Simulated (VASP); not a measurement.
# Cu (I4mm) in VASP: notebook

The runs below take Cu through single point, with PBE.

Program: VASP 6.6.1. These are calculated values, not measurements. Logs are shortened: lines on timing, memory, paths and dates and some standing lists are left out, and cuts for length are marked.

### Step 1. The cell of the first run

Symmetry: I4mm, No. 107, tetragonal system. Conventional cell: a = 5.112 Å, b = 5.112 Å, c = 7.230 Å, α = 90.00°, β = 90.00°, γ = 90.00°. Within 3.1 Å of Cu (site symmetry 4mm) lie 13 Cu at 2.21 to 3.07 Å. Cu (site symmetry m) has 12 Cu at 2.21 to 2.96 Å within 3.0 Å. Within 3.4 Å of Cu (site symmetry 2mm) lie 12 Cu at 2.56 to 2.61 Å. Within 3.4 Å of Cu (site symmetry 4mm) lie 13 Cu at 2.56 to 3.07 Å.

### Step 2. Single point, PBE (atom 1 (Cu) moved +0.540 Å towards its neighbour atom 8 (Cu) at 3.615 Å)

INCAR reads:

```
SYSTEM = Cu
ALGO     = Fast           ! electronic algorithm
EDIFF    = 1E-7           ! SCF threshold, eV
ENCUT    = 520            ! plane-wave cutoff, eV
GGA      = PE             ! functional
ISIF     = 2              ! what is computed and relaxed
ISMEAR   = 0              ! smearing method
LASPH    = .TRUE.         ! aspherical terms in the spheres
LCHARG   = .FALSE.        ! write CHGCAR
LREAL    = .FALSE.        ! projectors in reciprocal space
LWAVE    = .FALSE.        ! write WAVECAR
NBANDS   = 54             ! bands
NELM     = 60             ! most SCF steps
PREC     = Accurate       ! precision mode
SIGMA    = 0.15           ! smearing width, eV
```

KPOINTS reads:

```
k-points
0
G
  12 12 12
  0 0 0
```

POSCAR reads:

```
Cu
1.0
   -3.6150000000      3.6150000000      0.0000000000
   -3.6150000000      0.0000000000      3.6150000000
    0.0000000000      3.6150000000      3.6150000000
Cu
8
Direct
   -0.0746887967     -0.0746887967      0.0746887967
    0.5000000000      0.0000000000      0.0000000000
    0.0000000000      0.5000000000      0.0000000000
    0.0000000000      0.0000000000      0.5000000000
    0.5000000000      0.5000000000      0.0000000000
    0.5000000000      0.0000000000      0.5000000000
    0.0000000000      0.5000000000      0.5000000000
    0.5000000000      0.5000000000      0.5000000000
```

Potentials or basis: VASP PAW PBE potentials, release 64 (Cu).

Run with:

```bash
$ cat potpaw_PBE.64/Cu/POTCAR > POTCAR
$ mpirun -np 1 vasp_std > vasp.out
```

OUTCAR:

```text
SYSTEM = Cu
   EDIFF = 1E-7
   ENCUT = 520
   GGA = PE
   ISIF = 2
   ISMEAR = 0
   LASPH = .TRUE.
   LREAL = .FALSE.
   NELM = 60
   PREC = Accurate

 ion  position               nearest neighbor table
   1  0.925  0.925  0.075-   2 2.21   3 2.21   6 2.21   7 2.21   4 2.61   5 2.61   5 2.61   4 2.61

   2  0.500  0.000  0.000-   1 2.21   5 2.56   6 2.56   4 2.56   6 2.56   8 2.56   3 2.56   5 2.56
                             8 2.56   3 2.56   4 2.56
   3  0.000  0.500  0.000-   1 2.21   5 2.56   7 2.56   4 2.56   7 2.56   8 2.56   2 2.56   4 2.56
                             2 2.56   5 2.56   8 2.56
   4  0.000  0.000  0.500-   6 2.56   7 2.56   2 2.56   3 2.56   3 2.56   7 2.56   8 2.56   2 2.56
                             6 2.56   8 2.56   1 2.61   1 2.61
   5  0.500  0.500  0.000-   2 2.56   3 2.56   8 2.56   6 2.56   7 2.56   8 2.56   2 2.56   6 2.56
                             3 2.56   7 2.56   1 2.61   1 2.61
   6  0.500  0.000  0.500-   1 2.21   2 2.56   4 2.56   8 2.56   2 2.56   5 2.56   5 2.56   7 2.56
                             8 2.56   4 2.56   7 2.56
   7  0.000  0.500  0.500-   1 2.21   3 2.56   4 2.56   8 2.56   3 2.56   5 2.56   4 2.56   6 2.56
                             5 2.56   6 2.56   8 2.56
   8  0.500  0.500  0.500-   5 2.56   6 2.56   7 2.56   2 2.56   3 2.56   5 2.56   2 2.56   4 2.56
                             6 2.56   3 2.56   4 2.56   7 2.56

  LATTYP: Found a face centered cubic cell.
 ALAT       =     7.2300000000

  Lattice vectors:

 A1 = (  -3.6150000000,   3.6150000000,   0.0000000000)
 A2 = (  -3.6150000000,   0.0000000000,   3.6150000000)
 A3 = (   0.0000000000,   3.6150000000,   3.6150000000)

Analysis of symmetry for initial positions (statically):
=====================================================================
 Subroutine PRICEL returns:
 Original cell was already a primitive cell.

 Routine SETGRP: Setting up the symmetry group for a
 face centered cubic supercell.

 Subroutine GETGRP returns: Found  8 space group operations
 (whereof  8 operations were pure point group operations)
 out of a pool of 48 trial point group operations.

The static configuration has the point symmetry C_4v.

Analysis of symmetry for dynamics (positions and initial velocities):
=====================================================================
 Subroutine PRICEL returns:
 Original cell was already a primitive cell.

 Routine SETGRP: Setting up the symmetry group for a
 face centered cubic supercell.

 Subroutine GETGRP returns: Found  8 space group operations
 (whereof  8 operations were pure point group operations)
 out of a pool of 48 trial point group operations.

The dynamic configuration has the point symmetry C_4v.

 Subroutine INISYM returns: Found  8 space group operations
 (whereof  8 operations are pure point group operations),
 and found     1 'primitive' translations

----------------------------------------------------------------------------------------

                                     Primitive cell

  volume of cell :      94.4833

  direct lattice vectors                    reciprocal lattice vectors
    -3.615000000  3.615000000  0.000000000    -0.138312586  0.138312586 -0.138312586
    -3.615000000  0.000000000  3.615000000    -0.138312586 -0.138312586  0.138312586
     0.000000000  3.615000000  3.615000000     0.138312586  0.138312586  0.138312586

  length of vectors
     5.112382028  5.112382028  5.112382028     0.239564427  0.239564427  0.239564427

  position of ions in fractional coordinates (direct lattice)
     0.925311203  0.925311203  0.074688797
     0.500000000  0.000000000  0.000000000
     0.000000000  0.500000000  0.000000000
     0.000000000  0.000000000  0.500000000
     0.500000000  0.500000000  0.000000000
     0.500000000  0.000000000  0.500000000
     0.000000000  0.500000000  0.500000000
     0.500000000  0.500000000  0.500000000

  ion indices of the primitive-cell ions
   primitive index   ion index
                 1           1
                 2           2
                 3           3
                 4           4
                 5           5
                 6           6
                 7           7
                 8           8

----------------------------------------------------------------------------------------

 KPOINTS: k-points

Automatic generation of k-mesh.
 Grid dimensions read from file:
 generate k-points for:   12   12   12

 Generating k-lattice:

  Cartesian coordinates                     Fractional coordinates (reciprocal lattice)
    -0.011526049  0.011526049 -0.011526049     0.083333333  0.000000000  0.000000000
    -0.011526049 -0.011526049  0.011526049     0.000000000  0.083333333  0.000000000
     0.011526049  0.011526049  0.011526049     0.000000000  0.000000000  0.083333333

  Length of vectors
     0.019963702  0.019963702  0.019963702

  Shift w.r.t. Gamma in fractional coordinates (k-lattice)
     0.000000000  0.000000000  0.000000000

 Subroutine IBZKPT returns following result:
 ===========================================

 Found    163 irreducible k-points:

 Following reciprocal coordinates:
            Coordinates               Weight
  0.000000  0.000000  0.000000      1.000000
  0.083333  0.000000  0.000000      8.000000
  0.166667  0.000000  0.000000      8.000000
  0.250000  0.000000  0.000000      8.000000
  0.333333  0.000000  0.000000      8.000000
  0.416667  0.000000  0.000000      8.000000
[... 16 lines left out ...]
  0.000000 -0.333333  0.083333     16.000000
 -0.250000  0.083333  0.000000      8.000000
 [... further k-points ...]
   k-points           NKPTS =    163   k-points in BZ     NKDIM =    163   number of bands    NBANDS=     54
   number of dos      NEDOS =    301   number of ions     NIONS =      8
   total plane-waves  NPLWV =  64000
   dimension x,y,z NGX =    40 NGY =   40 NGZ =   40
   dimension x,y,z NGXF=    80 NGYF=   80 NGZF=   80
   ions per type =               8
   NGX,Y,Z   is equivalent  to a cutoff of  13.01, 13.01, 13.01 a.u.
   NGXF,Y,Z  is equivalent  to a cutoff of  26.01, 26.01, 26.01 a.u.
 SYSTEM =  Cu
   PREC   = accura    normal or accurate (medium, high low for compatibility)
   ISTART =      0    job   : 0-new  1-cont  2-samecut
   ICHARG =      2    charge: 1-file 2-atom 10-const
   ISPIN  =      1    spin polarized calculation?
   LNONCOLLINEAR =      F non collinear calculations
   LSORBIT =      F    spin-orbit coupling
   LASPH  =      T    aspherical Exc in radial PAW
   ENCUT  =  520.0 eV  38.22 Ry    6.18 a.u.   9.51  9.51  9.51*2*pi/ulx,y,z
   NELM   =     60;   NELMIN=  2; NELMDL= -5     # of ELM steps
   EDIFF  = 0.1E-06   stopping-criterion for ELM
   LREAL  =      F    real-space projection
   EDIFFG = 0.1E-05   stopping-criterion for IOM
   NSW    =      0    number of steps for IOM
   IBRION =     -1    ionic relax: 0-MD 1-quasi-New 2-CG
   NFREE  =      0    steps in history (QN), initial steepest desc. (CG)
   ISIF   =      2    stress and relaxation
   ISYM   =      2    0-nonsym 1-usesym 2-fastsym
   POTIM  = 0.5000    time-step for ionic-motion
   TEBEG  =    0.0;   TEEND  =   0.0 temperature during run
   PSTRESS=    0.0 pullay stress
   NELECT =      88.0000    total number of electrons
   NUPDOWN=      -1.0000    fix difference up-down
   EMIN   =  10.00;   EMAX   =-10.00  energy-range for DOS
   EFERMI =   0.00;   METHOD = LEGACY
   ISMEAR =     0;   SIGMA  =   0.15  broadening in eV -4-tet -1-fermi 0-gaus
   EFERMI_NEDOS =   21; number of points for ismear=-14 and -15
   IALGO  =     68    algorithm
   IMIX   =      4    mixing-type and parameters
     AMIX     =   0.40;   BMIX     =  1.00
     AMIX_MAG =   1.60;   BMIX_MAG =  1.00
  volume/ion in A,a.u.               =      11.81        79.70
  Fermi-wavevector in a.u.,A,eV,Ry     =   1.598763  3.021224 34.777078  2.556043
  Thomas-Fermi vector in A             =   2.696162
   LORBIT       =      0    0 simple, 1 ext, 2 COOP (PROOUT), +10 PAW based schemes
   GGA     = PE    functional components
   LHFCALC =     F    Hartree Fock is set to
   AEXX    =    0.0000 exact exchange contribution
   IVDW    =     0    specifies the selected vdW correction
   LEPSILON=     F    determine dielectric tensor
   LRPA    =     F    only Hartree local field effects (RPA)
 non-spin polarized calculation
 RMM-DIIS sequential band-by-band and
 Gauss-broadening in eV      SIGMA  =   0.15
  energy-cutoff  :      520.00
  volume of cell :       94.48
 maximum number of plane-waves:      2637
 NGX is ok and might be reduce to    40

 number of electron      88.0000012 magnetization

 Free energy of the ion-electron system (eV)
  ---------------------------------------------------
  ext. energy  EPLUGINS =         0.00000000
  ---------------------------------------------------
  free energy    TOTEN  =       -28.70628341 eV

  energy without entropy =      -28.68415974  energy(sigma->0) =      -28.69522157

 E-fermi :   7.6129     XC(G=0): -12.6969

 val. band max:        7.6031574651   @ k =   0.0000  -0.3333   0.3333
 cond. band min:       7.6237502725   @ k =   0.2500   0.0000   0.0000
 fundamental gap:      0.0205928074
 Fermi energy:         7.6129139807

 k-point     1 :       0.0000    0.0000    0.0000
  band No.  band energies     occupation
      1      -1.7841      2.00000
      2       2.4220      2.00000
      3       2.4284      2.00000
      4       2.4284      2.00000
      5       2.4393      2.00000
      6       2.5867      2.00000
[... 46 lines left out ...]
     53      14.2649      0.00000
     54      14.7403      0.00000

 k-point     2 :       0.0833    0.0000    0.0000
  band No.  band energies     occupation
      1      -1.7212      2.00000
      2       2.3941      2.00000
      3       2.4479      2.00000
      4       2.4569      2.00000
      5       2.4584      2.00000
      6       2.6113      2.00000
[... 46 lines left out ...]
     53      14.4835      0.00000
     54      14.9424      0.00000
[... 1195 lines left out ...]
     53      16.5324      0.00000
     54      16.8331      0.00000

 k-point    24 :      -0.2500    0.0833    0.0000
  band No.  band energies     occupation
      1      -1.0425      2.00000
      2       1.9071      2.00000
      3       2.5333      2.00000
      4       2.6915      2.00000
      5       2.8056      2.00000
      6       2.8416      2.00000
[... 46 lines left out ...]
     53      15.3694      0.00000
     54      16.3216      0.00000

 [... further k-points ...]
[... 5 lines left out ...]
  --------------------------------------------------------------------------------------
  -------------------------------------------------------------------------------------
  Total        4.3130616      5.5141358      5.5141358      0.0000000      0.0000000     -0.0000000
  in kB       73.1377071     93.5046351     93.5046351      0.0000000      0.0000000     -0.0000000
  external PRESSURE =      86.7156591 kB  Pullay stress =       0.0000000 kB

 VOLUME and BASIS-vectors are now :
 -----------------------------------------------------------------------------
  energy-cutoff  :      520.00
  volume of cell :       94.48
      direct lattice vectors                 reciprocal lattice vectors
    -3.615000000  3.615000000  0.000000000    -0.138312586  0.138312586 -0.138312586
    -3.615000000  0.000000000  3.615000000    -0.138312586 -0.138312586  0.138312586
     0.000000000  3.615000000  3.615000000     0.138312586  0.138312586  0.138312586

 POSITION                                       TOTAL-FORCE (eV/Angst)
 -----------------------------------------------------------------------------------
     -6.69000      3.61500      3.61500        -4.526567      0.000000      0.000000
     -1.80750      1.80750      0.00000         1.132356     -1.570427      0.000000
     -1.80750      0.00000      1.80750         1.132356      0.000000     -1.570427
      0.00000      1.80750      1.80750        -0.000579      0.000000      0.000000
     -3.61500      1.80750      1.80750        -0.000579      0.000000      0.000000
     -1.80750      3.61500      1.80750         1.132356      0.000000      1.570427
     -1.80750      1.80750      3.61500         1.132356      1.570427      0.000000
     -3.61500      3.61500      3.61500        -0.001701      0.000000      0.000000
 -----------------------------------------------------------------------------------
    total drift:                               -0.000035     -0.000000     -0.000000

  FREE ENERGIE OF THE ION-ELECTRON SYSTEM (eV)
  ---------------------------------------------------
  free  energy   TOTEN  =       -28.7062834073 eV

  energy  without entropy=      -28.6841597381  energy(sigma->0) =      -28.69522157
```

It took 9.9 min on 1 thread of Intel Xeon 6975P-C (Granite Rapids), shared host; peak memory 0.66 GiB.

What came out:

```yaml
Free_energy: -28.7063 eV
Pressure: 8.7 GPa
Largest_force: 4.527 eV/Å
Band_gap_on_the_k_mesh: zero (bands 44 and 45 overlap by 1.50 eV)
```

Forces on the atoms (eV/Å):
```
Cu  -4.527  0.000  0.000
Cu   1.132 -1.570  0.000
Cu   1.132  0.000 -1.570
Cu  -0.001  0.000  0.000
Cu  -0.001  0.000  0.000
Cu   1.132  0.000  1.570
Cu   1.132  1.570  0.000
Cu  -0.002  0.000  0.000
```

Levels at points of the mesh, in eV from the Fermi level:
```
           k point  band 40  band 41  band 42  band 43  band 44  band 45  band 46  band 47  band 48  band 49
(0.00, 0.00, 0.00)    -1.52    -1.49    -1.06    -0.74    -0.70    -0.70     1.47     1.47     1.97     3.61
(0.50, 0.00, 0.00)    -1.63    -1.61    -1.56     0.58     0.81     0.82     0.96     1.10     1.27     6.23
(0.50, 0.50, 0.00)    -1.62    -1.59    -1.57    -0.38    -0.37    -0.37    -0.37     5.72     5.72     6.65
(0.00, 0.50, 0.50)    -1.69    -1.52    -1.51    -0.59    -0.34    -0.30    -0.12     5.83     6.17     6.19
```

Caveat: the cell differs from its parent crystal (atom 1 (Cu) moved +0.540 Å towards its neighbour atom 8 (Cu) at 3.615 Å); the cell stands under pressure; forces of over 1 eV/Å act on the atoms, so gaps and moduli don't describe the material at rest.

(Part 1 of 2 ends here.)

The gap in the log of VASP goes by the Fermi energy; the results here count the filled bands.